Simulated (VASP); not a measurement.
# Fe in VASP: a series of runs, part 2 of 2

VASP 6.6.1. Earlier steps stand in the parts before.

### 3 Relaxation of cell and atoms, PBE

The input, INCAR:

```
ALGO     = Normal         # electronic algorithm
EDIFF    = 1E-6           # SCF threshold, eV
EDIFFG   = -0.04          # ionic threshold
ENCUT    = 600            # plane-wave cutoff, eV
GGA      = PE             # functional
IBRION   = 2              # ionic algorithm
ISIF     = 3              # what is computed and relaxed
ISMEAR   = 0              # smearing method
LASPH    = True           # aspherical terms in the spheres
LCHARG   = False          # write CHGCAR
LREAL    = False          # projectors in reciprocal space
LWAVE    = False          # write WAVECAR
NELM     = 60             # most SCF steps
NSW      = 90             # ionic steps
PREC     = Accurate       # precision mode
SIGMA    = 0.1            # smearing width, eV
```

The input, KPOINTS:

```
k-points
0
Gamma
  10 10 10
```

The input, POSCAR:

```
Fe
1.0
   -1.2438409963      1.2438409963      3.6652879265
    1.2438409963     -1.2438409963      3.6652879265
    1.2438409963      1.2438409963     -3.6652879265
Fe
2
Direct
    0.8513870983      0.8513870983      0.0000000000
    0.1486129017      0.1486129017      0.0000000000
```

Potentials or basis: VASP PAW PBE potentials, release 64 (Fe).

Started as:

```console
$ cat potpaw_PBE.64/Fe/POTCAR > POTCAR
$ mpirun -np 1 vasp_std > vasp.out
```

OUTCAR:

```text
EDIFF = 1E-6
   EDIFFG = -0.04
   ENCUT = 600
   GGA = PE
   IBRION = 2
   ISIF = 3
   ISMEAR = 0
   LASPH = True
   LREAL = False
   NELM = 60
   NSW = 90
   PREC = Accurate

 ion  position               nearest neighbor table
   1  0.851  0.851  0.000-   2 2.18   2 2.30   2 2.30   2 2.30   2 2.30
   2  0.149  0.149  0.000-   1 2.18   1 2.30   1 2.30   1 2.30   1 2.30

  LATTYP: Found a body centered tetragonal cell.
 ALAT       =     2.4876819926
 C/A-ratio  =     2.9467495744

  Lattice vectors:

 A1 = (  -1.2438409963,   1.2438409963,   3.6652879265)
 A2 = (   1.2438409963,  -1.2438409963,   3.6652879265)
 A3 = (   1.2438409963,   1.2438409963,  -3.6652879265)

Analysis of symmetry for initial positions (statically):
=====================================================================
 Subroutine PRICEL returns:
 Original cell was already a primitive cell.

 Routine SETGRP: Setting up the symmetry group for a
 body centered tetragonal supercell.

 Subroutine GETGRP returns: Found 16 space group operations
 (whereof 16 operations were pure point group operations)
 out of a pool of 16 trial point group operations.

The static configuration has the point symmetry D_4h.

Analysis of symmetry for dynamics (positions and initial velocities):
=====================================================================
 Subroutine PRICEL returns:
[... 231 lines left out ...]

 Free energy of the ion-electron system (eV)
  ---------------------------------------------------
  ext. energy  EPLUGINS =         0.00000000
  ---------------------------------------------------
  free energy    TOTEN  =       -15.51290319 eV

  energy without entropy =      -15.50168518  energy(sigma->0) =      -15.50729419

 E-fermi :   5.7814     XC(G=0): -13.0635

 val. band max:        5.7811311467   @ k =   0.4000   0.2000   0.1000
 cond. band min:       5.7996245954   @ k =  -0.1000  -0.2000   0.1000
 fundamental gap:      0.0184934487
 Fermi energy:         5.7813667261

 k-point     1 :       0.0000    0.0000    0.0000
  band No.  band energies     occupation
      1      -2.3934      2.00000
      2       1.9359      2.00000
      3       2.1888      2.00000
      4       3.9004      2.00000
      5       3.9313      2.00000
      6       4.9547      2.00000
      7       4.9547      2.00000
      8       5.5896      1.99332
      9       5.6959      1.77313
     10       5.6959      1.77313
     11       6.8270      0.00000
     12       9.1794      0.00000
[... 331 lines left out ...]
 k-point    24 :       0.4000    0.3000    0.0000
  band No.  band energies     occupation
      1       2.0082      2.00000
      2       2.1803      2.00000
      3       2.3700      2.00000
      4       2.7041      2.00000
      5       3.9726      2.00000
      6       4.6384      2.00000
      7       4.9064      2.00000
      8       5.8134      0.65086
      9       6.7196      0.00000
     10       6.9485      0.00000
     11       8.9628      0.00000
     12      11.7472      0.00000

 [... further k-points ...]

------------------------ aborting loop because EDIFF is reached ----------------------------------------

  FORCE on cell =-STRESS in cart. coord.  units (eV):
  Direction    XX          YY          ZZ          XY          YZ          ZX
  --------------------------------------------------------------------------------------
  -------------------------------------------------------------------------------------
  Total        0.0158807      0.0158807      0.0011304      0.0000000     -0.0000000      0.0000000
  in kB        1.1259529      1.1259529      0.0801456      0.0000000     -0.0000000      0.0000000
  external PRESSURE =       0.7773504 kB  Pullay stress =       0.0000000 kB
[... 17 lines left out ...]
  FREE ENERGIE OF THE ION-ELECTRON SYSTEM (eV)
  ---------------------------------------------------
  free  energy   TOTEN  =       -15.5129031897 eV

  energy  without entropy=      -15.5016851816  energy(sigma->0) =      -15.50729419

 reached required accuracy - stopping structural energy minimisation
```

CONTCAR:

```text
Fe
   1.00000000000000
    -1.2426596978043474    1.2426596978043474    3.6584328063733755
     1.2426596978043474   -1.2426596978043474    3.6584328063733755
     1.2426596978043474    1.2426596978043474   -3.6584328063733755
  Fe
     2
Direct
     0.8514686238575979    0.8514686238575979    0.0000000000000000
     0.1485313761424021    0.1485313761424021    0.0000000000000000

  0.00000000E+00  0.00000000E+00  0.00000000E+00
  0.00000000E+00  0.00000000E+00  0.00000000E+00
```

Wall time 54 s (1 thread of Intel Xeon Platinum 8488C (Sapphire Rapids), shared host); peak memory 0.19 GiB.

Results:

```
Free energy                           : -15.5129 eV
Relaxed volume                        : 11.30 Å³/atom
Relaxed cell                          : a = 4.059 Å, b = 4.059 Å, c = 4.059 Å, α = 144.34°, β = 144.34°, γ = 51.32°
Space group after relaxing (to 0.1 Å) : I4/mmm (No. 139)
Energy gained by relaxing             : 0.1 meV/atom
Ionic steps                           : 3
Pressure after relaxing               : 0.1 GPa
Largest force after relaxing          : 0.025 eV/Å
Band gap on the k mesh                : zero (bands 8 and 9 overlap by 1.98 eV)
```

Forces on the atoms (eV/Å):
```
Fe   0.000  0.000  0.025
Fe   0.000  0.000 -0.025
```

Stress tensor (GPa, compression positive):
```
0.11 0.00 0.00
0.00 0.11 0.00
0.00 0.00 0.01
```

Step by step:
```
step  energy change (eV)  largest force (eV/Å)  pressure (GPa)  volume (Å³)
   1              0.0000                0.0261           -0.77        22.68
   2              0.0001                0.0235            1.14        22.50
   3             -0.0002                0.0254            0.08        22.60
```

Final structure:
```yaml
crystal:
  lattice:
    - [-1.24266, 1.24266, 3.65843]
    - [1.24266, -1.24266, 3.65843]
    - [1.24266, 1.24266, -3.65843]
  atoms:
    - { symbol: Fe, position: [0.85147, 0.85147, 0.00000] }
    - { symbol: Fe, position: [0.14853, 0.14853, 0.00000] }
```

Levels at points of the mesh, in eV from the Fermi level:
```tsv
k point	band 4	band 5	band 6	band 7	band 8	band 9	band 10	band 11	band 12
(0.00, 0.00, 0.00)	-1.88	-1.85	-0.83	-0.83	-0.19	-0.09	-0.09	1.05	3.40
(0.50, 0.00, 0.00)	-2.36	-1.66	-1.44	-1.04	-0.28	0.48	1.06	2.04	3.63
(0.50, 0.50, 0.00)	-2.98	-1.75	-1.09	0.93	1.16	1.26	1.34	3.44	7.72
(0.50, 0.50, 0.50)	-3.19	-1.78	-1.78	-1.36	-0.06	0.90	1.14	1.21	1.21
```

Caveat: the run has no spin polarisation. Spin polarisation is off, so any magnetic state and its effect on volume and gap are missing.

### 4 Single point, PBE, collinear spin, ferromagnetic start

This run uses another cell than the first one: it holds 4 atoms, not 2.

The input, INCAR:

```
PREC = Accurate ; ENCUT = 520
EDIFF = 1E-7 ; ISMEAR = 0
SIGMA = 0.1 ; LREAL = False
LASPH = True ; NELM = 150
ALGO = Normal ; ISIF = 2
LWAVE = False ; LCHARG = False
ISPIN = 2 ; MAGMOM = 0.44 0.44 0.44 0.44
LORBIT = 11 ; LMAXMIX = 4
GGA = PE ; NBANDS = 28
```

The input, KPOINTS:

```
regular mesh
0
Gamma
  6 6 4
```

The input, POSCAR:

```
Fe
1.0
    1.7633059870     -3.6652879265      0.0000000000
    1.7633059870      3.6652879265      0.0000000000
    0.0000000000      0.0000000000      3.5095946731
Fe
4
Direct
    0.1486129017      0.8513870983      0.0000006962
    0.6486129017      0.3513870983      0.4999993038
    0.8513870983      0.1486129017      0.9999993038
    0.3513870983      0.6486129017      0.5000006962
```

Started as:

```console
$ cat potpaw_PBE.64/Fe/POTCAR > POTCAR
$ mpirun -np 1 vasp_std > vasp.out
```

It took 78 s on 1 thread of Intel Xeon Platinum 8488C (Sapphire Rapids), shared host; peak memory 0.21 GiB.

Results (log left out):

| Quantity | Value |
| --- | --- |
| Free energy | -31.0396 eV |
| Pressure | -0.7 GPa |
| Largest force | 0.036 eV/Å |
| Band gap on the k mesh | zero (filled and empty bands overlap) |
| Net moment | 0.00 μB per cell |
| Valence electrons inside the program's atomic spheres | Fe 7.50 |

Forces in eV/Å, atoms in the order of the input:
```
Fe   0.000  0.036  0.000
Fe   0.000  0.036  0.000
Fe   0.000 -0.036  0.000
Fe   0.000 -0.036  0.000
```

Stress tensor (GPa, compression positive):
```
-0.71  0.00  0.00
 0.00 -0.91  0.00
 0.00  0.00 -0.55
```

Levels at points of the mesh, in eV from the Fermi level:
Spin up:
```
           k point  band 12  band 13  band 14  band 15  band 16  band 17  band 18  band 19  band 20  band 21
(0.00, 0.00, 0.00)    -0.85    -0.81    -0.20    -0.09    -0.08     0.92     1.03     1.14     1.25     1.33
(0.50, 0.00, 0.00)    -1.55    -0.78    -0.78    -0.54    -0.54    -0.01    -0.01     0.81     0.81     1.11
(0.50, 0.50, 0.00)    -1.36    -1.08    -0.07     0.89     0.91     1.12     1.16     1.19     1.21     1.24
(0.00, 0.00, 0.50)    -1.35    -0.89    -0.89    -0.64    -0.64    -0.61    -0.61     0.33     0.33     0.87
(0.50, 0.00, 0.50)    -1.44    -1.04    -1.04    -0.29    -0.29     0.48     0.48     1.05     1.05     2.03
(0.50, 0.50, 0.50)    -1.66    -1.09    -1.09    -0.46    -0.46     0.53     0.53     1.27     1.27     1.97
```
Spin down:
```
           k point  band 14  band 15  band 16  band 17  band 18  band 19
(0.00, 0.00, 0.00)    -0.20    -0.09    -0.08     0.92     1.03     1.14
(0.50, 0.00, 0.00)    -0.78    -0.54    -0.54    -0.01    -0.01     0.81
(0.50, 0.50, 0.00)    -0.07     0.89     0.91     1.12     1.16     1.19
(0.00, 0.00, 0.50)    -0.89    -0.64    -0.64    -0.61    -0.61     0.33
(0.50, 0.00, 0.50)    -1.04    -0.29    -0.29     0.48     0.48     1.05
(0.50, 0.50, 0.50)    -1.09    -0.46    -0.46     0.53     0.53     1.27
```

Caveat: the k points lie up to 0.45 Å⁻¹ apart, too coarse for converged energies and pressures of a metal.

### 5 Single point, PBE

The input, INCAR:

```
PREC = Accurate
ENCUT = 520
EDIFF = 1E-6
ISMEAR = 0
SIGMA = 0.1
LREAL = False
LASPH = True
NELM = 100
ALGO = Fast
ISIF = 2
LWAVE = False
LCHARG = False
GGA = PE
NBANDS = 15
```

The input, KPOINTS:

```
Automatic mesh
0
Gamma
  30 30 30
```

The input, POSCAR:

```
Fe
1.0
   -1.2420267646      1.2420267646      3.6734383689
    1.2420267646     -1.2420267646      3.6734383689
    1.2420267646      1.2420267646     -3.6734383689
Fe
2
Direct
    0.8515638450      0.8515638450      0.0000000000
    0.1484361550      0.1484361550      0.0000000000
```

Potentials or basis: VASP PAW PBE potentials, release 64 (Fe).

Started as:

```console
$ cat potpaw_PBE.64/Fe/POTCAR > POTCAR
$ mpirun -np 1 vasp_std > vasp.out
```

OUTCAR:

```text
PREC = Accurate
   ENCUT = 520
   EDIFF = 1E-6
   ISMEAR = 0
   LREAL = False
   LASPH = True
   NELM = 100
   ISIF = 2
   GGA = PE

 ion  position               nearest neighbor table
   1  0.852  0.852  0.000-   2 2.18   2 2.30   2 2.30   2 2.30   2 2.30
   2  0.148  0.148  0.000-   1 2.18   1 2.30   1 2.30   1 2.30   1 2.30

  LATTYP: Found a body centered tetragonal cell.
 ALAT       =     2.4840535292
 C/A-ratio  =     2.9576161107

  Lattice vectors:

 A1 = (  -1.2420267646,   1.2420267646,   3.6734383689)
 A2 = (   1.2420267646,  -1.2420267646,   3.6734383689)
 A3 = (   1.2420267646,   1.2420267646,  -3.6734383689)

Analysis of symmetry for initial positions (statically):
=====================================================================
 Subroutine PRICEL returns:
 Original cell was already a primitive cell.

 Routine SETGRP: Setting up the symmetry group for a
 body centered tetragonal supercell.

 Subroutine GETGRP returns: Found 16 space group operations
 (whereof 16 operations were pure point group operations)
[... 176 lines left out ...]
      3       2.1710      2.00000
      4       3.8588      2.00000
      5       3.9120      2.00000
      6       4.9341      2.00000
      7       4.9341      2.00000
      8       5.5794      1.98874
      9       5.6875      1.68543
     10       5.6875      1.68543
     11       6.7887      0.00000
     12       9.0685      0.00000
     13      15.2029      0.00000
     14      25.3869      0.00000
[... 401 lines left out ...]
      2       2.1377      2.00000
      3       2.9065      2.00000
      4       2.9678      2.00000
      5       4.3870      2.00000
      6       4.5337      2.00000
      7       4.7266      2.00000
      8       5.0611      2.00000
      9       5.3113      2.00000
     10       6.2873      0.00000
     11       6.6838      0.00000
     12      10.3950      0.00000
     13      15.2404      0.00000
     14      18.5063      0.00000
     15      19.8760      0.00000

 [... further k-points ...]

------------------------ aborting loop because EDIFF is reached ----------------------------------------

  FORCE on cell =-STRESS in cart. coord.  units (eV):
  Direction    XX          YY          ZZ          XY          YZ          ZX
  --------------------------------------------------------------------------------------
  -------------------------------------------------------------------------------------
  Total       -0.0896194     -0.0896194     -0.1822588      0.0000000      0.0000000      0.0000000
  in kB       -6.3345789     -6.3345789    -12.8826239      0.0000000      0.0000000      0.0000000
  external PRESSURE =      -8.5172606 kB  Pullay stress =       0.0000000 kB

 VOLUME and BASIS-vectors are now :
 -----------------------------------------------------------------------------
  energy-cutoff  :      520.00
  volume of cell :       22.67
      direct lattice vectors                 reciprocal lattice vectors
    -1.242026765  1.242026765  3.673438369     0.000000000  0.402567814  0.136112260
     1.242026765 -1.242026765  3.673438369     0.402567814  0.000000000  0.136112260
     1.242026765  1.242026765 -3.673438369     0.402567814  0.402567814  0.000000000

 POSITION                                       TOTAL-FORCE (eV/Angst)
 -----------------------------------------------------------------------------------
      0.00000      0.00000      6.25633         0.000000      0.000000      0.027966
      0.00000      0.00000      1.09054        -0.000000     -0.000000     -0.027966
 -----------------------------------------------------------------------------------
    total drift:                                0.000000      0.000000      0.000000

  FREE ENERGIE OF THE ION-ELECTRON SYSTEM (eV)
  ---------------------------------------------------
  free  energy   TOTEN  =       -15.5193317987 eV

  energy  without entropy=      -15.5108559088  energy(sigma->0) =      -15.51509385
```

OSZICAR:

```text
N       E                     dE             d eps       ncg     rms          rms(c)
DAV:   1     0.773608402602E+02    0.77361E+02   -0.71532E+03 60584   0.138E+03
DAV:   2    -0.160166954007E+02   -0.93378E+02   -0.82769E+02 59795   0.242E+02
DAV:   3    -0.181036841551E+02   -0.20870E+01   -0.19980E+01 71744   0.526E+01
DAV:   4    -0.181173466139E+02   -0.13662E-01   -0.13661E-01 70001   0.361E+00
DAV:   5    -0.181175433546E+02   -0.19674E-03   -0.19674E-03 73333   0.431E-01    0.155E+01
RMM:   6    -0.157511911666E+02    0.23664E+01   -0.10847E+01 64458   0.491E+01    0.326E+00
RMM:   7    -0.155473185389E+02    0.20387E+00   -0.10704E+00 64682   0.173E+01    0.153E+00
RMM:   8    -0.155241841725E+02    0.23134E-01   -0.14655E-01 66864   0.275E+00    0.303E-01
RMM:   9    -0.155208191871E+02    0.33650E-02   -0.28614E-02 66210   0.271E+00    0.375E-01
RMM:  10    -0.155193298628E+02    0.14893E-02   -0.70957E-03 68096   0.765E-01    0.998E-02
RMM:  11    -0.155193074428E+02    0.22420E-04   -0.20565E-03 66276   0.725E-01    0.505E-02
RMM:  12    -0.155193194649E+02   -0.12022E-04   -0.39490E-04 67978   0.179E-01    0.634E-03
RMM:  13    -0.155193288381E+02   -0.93732E-05   -0.97091E-05 71977   0.100E-01    0.428E-03
RMM:  14    -0.155193308334E+02   -0.19953E-05   -0.17216E-05 62154   0.415E-02    0.634E-03
RMM:  15    -0.155193317987E+02   -0.96533E-06   -0.80112E-06 61326   0.288E-02
   1 F= -.15519332E+02 E0= -.15515094E+02  d E =-.847589E-02
```

stdout:

```text
POSCAR found type information on POSCAR Fe
 POSCAR found :  1 types and       2 ions
 scaLAPACK will be used
 LDA part: xc-table for (Slater+PW92), standard interpolation
 POSCAR, INCAR and KPOINTS ok, starting setup
 FFT: planning ... GRIDC
 FFT: planning ... GRID_SOFT
 FFT: planning ... GRID
 WAVECAR not read
 entering main loop
WARNING in EDDRMM: call to ZHEGV failed, returncode =   8  4     15
```

Run time: 15 min. Hardware: 1 thread of Intel Xeon Platinum 8488C (Sapphire Rapids), shared host; peak memory 0.68 GiB.

Results:

```yaml
Free_energy: -15.5193 eV
Pressure: -0.9 GPa
Largest_force: 0.028 eV/Å
Band_gap_on_the_k_mesh: zero (bands 8 and 9 overlap by 1.99 eV)
```

Forces in eV/Å, atoms in the order of the input:
```
Fe   0.000  0.000  0.028
Fe   0.000  0.000 -0.028
```

Caveat: the run has no spin polarisation.

### 6 Overview

```csv
task,spin,cell,k mesh,cutoff (eV),gap on the mesh (eV),pressure (GPa),largest force (eV/Å)
single point,off,"a = 4.066 Å, angles 144.4, 144.4, 51.3°, 2 atoms, atomic positions A",10 × 10 × 10,520,none,-0.7,0.03
relaxation of cell and atoms,off,"relaxed from a = 4.066 Å, angles 144.4, 144.4, 51.3°, 2 atoms, atomic positions A",10 × 10 × 10,600,none,0.1,0.03
single point,"collinear, ferromagnetic start","a = 4.067, b = 4.067, c = 3.510 Å, angles 90.0, 90.0, 128.6°, 4 atoms, atomic positions B",6 × 6 × 4,520,none,-0.7,0.04
single point,off,"a = 4.072 Å, angles 144.5, 144.5, 51.1°, 2 atoms, atomic positions A",30 × 30 × 30,520,none,-0.9,0.03
```

Alike in all rows: level PBE; potentials or basis VASP PAW PBE potentials, release 64 (Fe); smearing gaussian 0.1 eV.

Caveats: some runs use coarse meshes.

Total energies depend on the potentials used, so only differences within one code and one set of settings carry meaning.
